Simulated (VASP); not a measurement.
Input of a VASP 6.6.1 run:

The input INCAR:

```
SYSTEM = Tl18PS8
ALGO = Fast ; EDIFF = 1E-8
ENCUT = 520 ; GGA = PE
ISIF = 2 ; ISMEAR = -1
LASPH = .True. ; LCHARG = .False.
LEFG = .True. ; LREAL = Auto
LWAVE = .False. ; NBANDS = 162
NELECT = 288.0 ; NELM = 100
PREC = Accurate ; SIGMA = 0.01
```

File KPOINTS:

```
k-points
0
Gamma
  2 2 2
  0 0 0
```

Contents of POSCAR:

```
Tl18PS8
1.0
    6.0750000000      3.5074028853      6.0633333333
   -6.0750000000      3.5074028853      6.0633333333
    0.0000000000     -7.0148057707      6.0633333333
Tl S P
18 8 1
Direct
    0.0476000000      0.9992000000      0.7189000000
    0.7189000000      0.0476000000      0.9992000000
    0.9992000000      0.7189000000      0.0476000000
    0.3716000000      0.3411000000      0.9966000000
    0.9966000000      0.3716000000      0.3411000000
    0.3411000000      0.9966000000      0.3716000000
    0.7073000000      0.6662000000      0.3289000000
    0.3289000000      0.7073000000      0.6662000000
    0.6662000000      0.3289000000      0.7073000000
    0.3453000000      0.9699000000      0.9986000000
    0.9986000000      0.3453000000      0.9699000000
    0.9699000000      0.9986000000      0.3453000000
    0.6245000000      0.2935000000      0.3358000000
    0.3358000000      0.6245000000      0.2935000000
    0.2935000000      0.3358000000      0.6245000000
    0.9562000000      0.6262000000      0.6726000000
    0.6726000000      0.9562000000      0.6262000000
    0.6262000000      0.6726000000      0.9562000000
    0.0365000000      0.0365000000      0.0365000000
    0.3078333333      0.3078333333      0.3078333333
    0.0294000000      0.6874000000      0.3639000000
    0.3639000000      0.0294000000      0.6874000000
    0.6874000000      0.3639000000      0.0294000000
    0.9792000000      0.3042000000      0.6566000000
    0.6566000000      0.9792000000      0.3042000000
    0.3042000000      0.6566000000      0.9792000000
    0.6405666667      0.6405666667      0.6405666667
```

Potentials or basis: VASP PAW PBE potentials, release 64 (Tl_d, S, P).

The run is started by

```console
$ cat potpaw_PBE.64/Tl_d/POTCAR potpaw_PBE.64/S/POTCAR potpaw_PBE.64/P/POTCAR > POTCAR
$ mpirun -np 1 vasp_std > vasp.out
```

What does it give for the largest force?

0.273 eV/Å.

Electric field gradients, principal values (V/Å²):
| atom | least | middle | greatest (by size) |
| --- | --- | --- | --- |
| 1 Tl | 36.832 | 110.357 | -147.189 |
| 2 Tl | 36.832 | 110.357 | -147.189 |
| 3 Tl | 36.832 | 110.357 | -147.189 |
| 4 Tl | 4.803 | 93.619 | -98.422 |
| 5 Tl | 4.803 | 93.619 | -98.422 |
| 6 Tl | 4.803 | 93.619 | -98.422 |
| 7 Tl | 47.042 | 189.862 | -236.904 |
| 8 Tl | 47.042 | 189.862 | -236.904 |
| 9 Tl | 47.042 | 189.862 | -236.904 |
| 10 Tl | -11.218 | -101.202 | 112.420 |
| 11 Tl | -11.218 | -101.202 | 112.420 |
| 12 Tl | -11.218 | -101.202 | 112.420 |
| 13 Tl | 22.668 | 113.968 | -136.636 |
| 14 Tl | 22.668 | 113.968 | -136.636 |
| 15 Tl | 22.668 | 113.968 | -136.636 |
| 16 Tl | -2.779 | -147.359 | 150.138 |
| 17 Tl | -2.779 | -147.359 | 150.138 |
| 18 Tl | -2.779 | -147.359 | 150.138 |
| 19 S | 7.068 | 7.068 | -14.136 |
| 20 S | 6.552 | 6.552 | -13.103 |
| 21 S | 6.432 | 9.912 | -16.343 |
| 22 S | 6.432 | 9.912 | -16.343 |
| 23 S | 6.432 | 9.912 | -16.343 |
| 24 S | 2.990 | 7.531 | -10.521 |
| 25 S | 2.990 | 7.531 | -10.521 |
| 26 S | 2.990 | 7.531 | -10.521 |
| 27 P | -3.142 | -3.142 | 6.285 |

Caveat: the cell carries a net charge on a neutralising background, which shifts energy and pressure; without QUAD_EFG the Cq values of the log hold for a quadrupole moment of 1 mb, not for the nuclei.

Timing: the VASP run behind this (27 atoms in its input) took 10 min on one MPI rank of Intel Xeon 6975P-C (Granite Rapids). The host was shared, so the time is rough.
